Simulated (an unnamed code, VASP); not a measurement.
# MgO2: VASP beside the unnamed code

```
Mg O
1.0
     1.56464    0.90335    3.49398
    -1.56464    0.90335    3.49398
     0.00000   -1.80669    3.49398
Mg O
1 2
Direct
  0.00000 0.00000 0.00000
  0.42879 0.42879 0.42879
  0.57121 0.57121 0.57121
```

Change from the starting cell: strain -0.025 along x and y, +0.000 along z, atoms carried along.

Alike in both runs: task single point; functional PBEsol; k mesh 12 × 12 × 12; occupations gaussian, width 0.05 eV; no spin polarisation.

|  | VASP | unnamed code |
| --- | --- | --- |
| version | VASP 6.6.1 | unnamed code |
| potentials or method | VASP PAW PBE potentials, release 64 (Mg_sv, O) | scalar-relativistic, plane waves, PAW |
| plane-wave cutoff (eV) | 840 | 420 |
| valence electrons in the cell | 22 | 22 |

```tsv
	VASP	unnamed code	unnamed code less VASP
gap on the k mesh at the Fermi level (eV)	2.13	2.16	+0.026
least direct gap on the mesh (eV)	2.13	2.16	+0.026
pressure (GPa)	0.9	0.5	-0.40
traceless stress, the component that is largest in VASP (GPa)	-5.89	-6.61	-0.714
rms of the force components (eV/Å)	0.246	0.298	+0.0523
```

VASP's potentials were made for PBE, not for PBEsol. Atom by atom the forces differ by 0.052 eV/Å (rms over components). With one functional, cell and mesh, what is left measures potentials, basis and numerics.

How long it took:

|  | VASP | unnamed code |
| --- | --- | --- |
| wall time | not given | 4.4 s |
| run on | 1 core | 1 thread |
| processor | Intel Xeon 6975P-C (Granite Rapids) | Intel Xeon Platinum 8259CL (Skylake/Cascade Lake) |
| launch command | `mpirun -np 1 vasp_std > vasp.out` | `dft run input.yaml --threads 1 --pin off --max-ram 2560MiB --backend cpu --events-out ev --progress --plain --runs-dir out` |

Each time is that of a single run on a host shared with other jobs, which can slow it. A time includes anything else that the run computed. The unnamed code was a development build. These times show the scale of the cost.
